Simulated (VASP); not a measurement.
# CdO (Fm-3m) in VASP: elastic constants with PBEsol

Aim: the elastic constants of CdO with PBEsol.

All numbers are computed with VASP 6.6.1; they aren't measurements. Logs are shortened: lines on timing, memory, paths and dates and some standing lists are left out, and cuts for length are marked.

## (1) The cell of the first run

The structure is cubic, space group Fm-3m (No. 225). Conventional cell: a = 4.691 Å, b = 4.691 Å, c = 4.691 Å, α = 90.00°, β = 90.00°, γ = 90.00°. Within 3.1 Å of Cd (site symmetry m-3m) lie 6 O at 2.35 Å. Within 3.1 Å of O (site symmetry m-3m) lie 6 Cd at 2.35 Å.

## (2) Elastic constants, PBEsol

INCAR reads:

```
SYSTEM = CdO
  PREC = Accurate
  ENCUT = 600
  EDIFF = 1E-8
  ISMEAR = -1
  SIGMA = 0.15
  LREAL = .FALSE.
  LASPH = .TRUE.
  NELM = 120
  ALGO = Normal
  ISIF = 3
  LWAVE = .FALSE.
  LCHARG = .FALSE.
  GGA = PS
  IBRION = 6
  NFREE = 2
  POTIM = 0.015
  NSW = 1
  GGA_COMPAT = .FALSE.
```

KPOINTS reads:

```
Automatic mesh
0
G
  16 16 16
  0 0 0
```

POSCAR reads:

```
CdO
1.0
    0.0000000000      2.3455408761      2.3455408761
    2.3455408761      0.0000000000      2.3455408761
    2.3455408761      2.3455408761      0.0000000000
Cd O
1 1
Direct
    0.0000000000      0.0000000000      0.0000000000
    0.5000000000      0.5000000000      0.5000000000
```

Potentials or basis: VASP PAW PBE potentials, release 64 (Cd, O).

Launch:

```
cat potpaw_PBE.64/Cd/POTCAR potpaw_PBE.64/O/POTCAR > POTCAR
mpirun -np 1 vasp_std > vasp.out
```

OUTCAR:

```text
SYSTEM = CdO
   PREC = Accurate
   ENCUT = 600
   EDIFF = 1E-8
   ISMEAR = -1
   LREAL = .FALSE.
   LASPH = .TRUE.
   NELM = 120
   ISIF = 3
   GGA = PS
   IBRION = 6
   NFREE = 2
   POTIM = 0.015
   NSW = 1

 ion  position               nearest neighbor table
   1  0.000  0.000  0.000-   2 2.35   2 2.35   2 2.35   2 2.35   2 2.35   2 2.35
   2  0.500  0.500  0.500-   1 2.35   1 2.35   1 2.35   1 2.35   1 2.35   1 2.35

  LATTYP: Found a face centered cubic cell.
 ALAT       =     4.6910817522

  Lattice vectors:

 A1 = (   0.0000000000,   2.3455408761,   2.3455408761)
 A2 = (   2.3455408761,   0.0000000000,   2.3455408761)
 A3 = (   2.3455408761,   2.3455408761,   0.0000000000)

Analysis of symmetry for initial positions (statically):
=====================================================================
 Subroutine PRICEL returns:
 Original cell was already a primitive cell.

 Routine SETGRP: Setting up the symmetry group for a
 face centered cubic supercell.

 Subroutine GETGRP returns: Found 48 space group operations
 (whereof 48 operations were pure point group operations)
 out of a pool of 48 trial point group operations.

The static configuration has the point symmetry O_h .

Analysis of symmetry for dynamics (positions and initial velocities):
=====================================================================
 Subroutine PRICEL returns:
 Original cell was already a primitive cell.

 Routine SETGRP: Setting up the symmetry group for a
 face centered cubic supercell.

 Subroutine GETGRP returns: Found 48 space group operations
 (whereof 48 operations were pure point group operations)
 out of a pool of 48 trial point group operations.

The dynamic configuration has the point symmetry O_h .

 Subroutine INISYM returns: Found 48 space group operations
 (whereof 48 operations are pure point group operations),
 and found     1 'primitive' translations

[... 720 lines left out ...]
     10       2.5145      0.53506
     11      15.5574      0.00000
     12      17.1051      0.00000
     13      18.7066      0.00000

 [... further k-points ...]

------------------------ aborting loop because EDIFF is reached ----------------------------------------

  FORCE on cell =-STRESS in cart. coord.  units (eV):
  Direction    XX          YY          ZZ          XY          YZ          ZX
  --------------------------------------------------------------------------------------
  -------------------------------------------------------------------------------------
  Total        0.2300394      0.2218837      0.2218837      0.0000000      0.0000000      0.0000000
  in kB       14.2808425     13.7745375     13.7745375      0.0000000      0.0000000      0.0000000
  external PRESSURE =      13.9433058 kB  Pullay stress =       0.0000000 kB
[... 17 lines left out ...]
  FREE ENERGIE OF THE ION-ELECTRON SYSTEM (eV)
  ---------------------------------------------------
  free  energy   TOTEN  =        -8.5079576829 eV

  energy  without entropy=       -8.4996750997  energy(sigma->0) =       -8.50381639

 INTERNAL STRAIN TENSORS FROM STRAINED CELLS
 ============================================

 INTERNAL STRAIN TENSOR FOR ION    1 for displacements in x,y,z  (eV/Angst):
          X           Y           Z          XY          YZ          ZX
  --------------------------------------------------------------------------------
  x     0.00000     0.00000    -0.00000     0.00000     0.00000    -0.00000
  y    -0.00000    -0.00000    -0.00000     0.00000     0.00000    -0.00000
  z     0.00000     0.00000     0.00000     0.00000     0.00000     0.00000

 INTERNAL STRAIN TENSORS FROM DISPLACED ATOMS
 ============================================

 INTERNAL STRAIN TENSOR FOR ION    1 for displacements in x,y,z  (eV/Angst):
          X           Y           Z          XY          YZ          ZX
  --------------------------------------------------------------------------------
  x     0.00000     0.00000     0.00000     0.00000     0.00000     0.00000
  y     0.00000     0.00000     0.00000     0.00000     0.00000     0.00000
  z     0.00000     0.00000     0.00000     0.00000     0.00000     0.00000

 INTERNAL STRAIN TENSOR FOR ION    2 for displacements in x,y,z  (eV/Angst):
          X           Y           Z          XY          YZ          ZX
  --------------------------------------------------------------------------------
  x     0.00000     0.00000     0.00000     0.00000     0.00000     0.00000
  y     0.00000     0.00000     0.00000     0.00000     0.00000     0.00000
  z     0.00000     0.00000     0.00000     0.00000     0.00000     0.00000

 Eigenvectors and eigenvalues of the dynamical matrix
 ----------------------------------------------------

   1 f  =    8.048907 THz    50.572774 2PiTHz  268.482635 cm-1    33.287589 meV
             X         Y         Z           dx          dy          dz
      0.000000  0.000000  0.000000     0.353581   -0.000000    0.000000
      2.345541  2.345541  2.345541    -0.935404   -0.000000   -0.000000
[... 21 lines left out ...]
   6 f/i=    0.005113 THz     0.032124 2PiTHz    0.170539 cm-1     0.021144 meV
             X         Y         Z           dx          dy          dz
      0.000000  0.000000  0.000000     0.171419   -0.394347   -0.830714
      2.345541  2.345541  2.345541     0.064796   -0.149063   -0.314009

--------------------------------------------------------------------------------------------------------

 ELASTIC MODULI CONTR FROM IONIC RELAXATION (kBar)
 Direction    XX          YY          ZZ          XY          YZ          ZX
 --------------------------------------------------------------------------------
 XX           0.0000      0.0000      0.0000      0.0000      0.0000      0.0000
 YY           0.0000      0.0000      0.0000      0.0000      0.0000      0.0000
 ZZ           0.0000      0.0000      0.0000      0.0000      0.0000      0.0000
 XY           0.0000      0.0000      0.0000      0.0000      0.0000      0.0000
 YZ           0.0000      0.0000      0.0000      0.0000      0.0000      0.0000
 ZX           0.0000      0.0000      0.0000      0.0000      0.0000      0.0000
 --------------------------------------------------------------------------------

 TOTAL ELASTIC MODULI (kBar)
 Direction    XX          YY          ZZ          XY          YZ          ZX
 --------------------------------------------------------------------------------
 XX        2276.1741   1118.1781   1118.1781      0.0000     -0.0000     -0.0000
 YY        1118.1781   2276.1741   1118.1781     -0.0000      0.0000      0.0000
 ZZ        1118.1781   1118.1781   2276.1741      0.0000      0.0000      0.0000
 XY           0.0000     -0.0000      0.0000    457.2590      0.0000     -0.0000
 YZ          -0.0000      0.0000      0.0000      0.0000    457.2590      0.0000
 ZX          -0.0000      0.0000      0.0000     -0.0000      0.0000    457.2590
 --------------------------------------------------------------------------------
```

OSZICAR:

```text
N       E                     dE             d eps       ncg     rms          rms(c)
DAV:   1     0.129956894257E+03    0.12996E+03   -0.11519E+04  3914   0.159E+03
DAV:   2    -0.529003522094E+01   -0.13525E+03   -0.12574E+03  4205   0.354E+02
DAV:   3    -0.100564187847E+02   -0.47664E+01   -0.47497E+01  4175   0.737E+01
DAV:   4    -0.100724785674E+02   -0.16060E-01   -0.16059E-01  4135   0.424E+00
[... 196 lines left out ...]
DAV:   4    -0.850795616177E+01    0.35531E-04   -0.14666E-04  9364   0.123E-01    0.174E-02
DAV:   5    -0.850795821134E+01   -0.20496E-05   -0.18960E-05  9309   0.383E-02    0.108E-02
DAV:   6    -0.850795771389E+01    0.49745E-06   -0.87763E-07  9654   0.124E-02    0.209E-03
DAV:   7    -0.850795768543E+01    0.28454E-07   -0.46139E-07  9264   0.714E-03    0.759E-04
DAV:   8    -0.850795768290E+01    0.25354E-08   -0.19819E-08  8754   0.145E-03
  17 F= -.85079577E+01 E0= -.85038164E+01  d E =-.828258E-02
```

It took 22 min on 1 thread of Intel Xeon 6975P-C (Granite Rapids), shared host; peak memory 0.83 GiB.

What came out:

- Elastic constants C11, C12, C44: 229, 113, 46 GPa
- Voigt bulk modulus: 152 GPa
- Highest phonon frequency at Γ, LO-TO splitting left out: 268 cm⁻¹

Phonon frequencies in cm⁻¹ (negative: imaginary):
```tsv
q point	frequencies
(0.000, 0.000, 0.000)	0 0 0 268 268 268
```

Elastic tensor in Voigt notation (GPa, in the Cartesian axes of the cell as first typed):
```
229 113 113   0   0   0
113 229 113   0   0   0
113 113 229   0   0   0
  0   0   0  46   0   0
  0   0   0   0  46   0
  0   0   0   0   0  46
```

Clamped-ion elastic tensor (GPa):
```
229 113 113   0   0   0
113 229 113   0   0   0
113 113 229   0   0   0
  0   0   0  46   0   0
  0   0   0   0  46   0
  0   0   0   0   0  46
```

Note on the elastic constants: the cell is under a pressure of 1.4 GPa, the mean of the first three numbers on OUTCAR's first "in kB" line. That line isn't among those quoted here. By the convention of its IBRION = 6 tables, VASP leaves the pressure out of the nine constants of the upper-left block (C11, C12, …, C33). The slopes of stress against strain, which give the moduli and decide stability, include it. So 1.4 GPa was added to those nine, and the others, such as C44, are unchanged. That makes C11 229 GPa in place of 228, and the Voigt bulk modulus 152 GPa in place of 150. The table in the OUTCAR excerpt is as VASP printed it.

Caveat: the cell is under stress, which shifts elastic constants; the PAW data sets were made with another functional, which shifts forces and pressure a little.
